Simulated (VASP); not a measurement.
A run of VASP 6.6.1:

INCAR

```
SYSTEM = KPd2Se2I
ALGO     = Normal         ! electronic algorithm
EDIFF    = 1E-6           ! SCF threshold, eV
ENCUT    = 500            ! plane-wave cutoff, eV
GGA      = PE             ! functional
GGA_COMPAT= .FALSE.      
ISIF     = 2              ! what is computed and relaxed
ISMEAR   = 0              ! smearing method
LASPH    = .TRUE.         ! aspherical terms in the spheres
LCHARG   = .TRUE.         ! write CHGCAR
LELF     = .TRUE.         ! ELF
LREAL    = .FALSE.        ! projectors in reciprocal space
LVHAR    = .TRUE.       
LWAVE    = .FALSE.        ! write WAVECAR
NBANDS   = 33             ! bands
NELM     = 120            ! most SCF steps
PREC     = Accurate       ! precision mode
SIGMA    = 0.15           ! smearing width, eV
```

File KPOINTS:

```
k-points
0
G
  3 3 2
  0 0 0
```

POSCAR

```
KPd2Se2I
1.0
    4.0441494858      0.0000000000      0.0000000000
   -2.0220747429      3.5023361914      0.0000000000
    0.0000000000      0.0000000000     10.2216759864
K Pd Se I
1 2 2 1
Direct
    0.0000000000      0.0000000000      0.0000000000
    0.6666666667      0.3333333333      0.6712474893
    0.3333333333      0.6666666667      0.3287525107
    0.6666666667      0.3333333333      0.2269956911
    0.3333333333      0.6666666667      0.7730043089
    0.0000000000      0.0000000000      0.5000000000
```

Potentials or basis: VASP PAW PBE potentials, release 64 (K_sv, Pd, Se, I).

The run is started by

```bash
$ cat potpaw_PBE.64/K_sv/POTCAR potpaw_PBE.64/Pd/POTCAR potpaw_PBE.64/Se/POTCAR potpaw_PBE.64/I/POTCAR > POTCAR
$ mpirun -np 1 vasp_std > vasp.out
```

Hardware: 1 thread of Intel Xeon 8481C, on a shared host.

Estimate the wall time of this run.

Wall time 54 s on 1 thread of Intel Xeon 8481C, on a shared host, peak memory 0.26 GiB. Counts: scf iterations 13, k points 6.
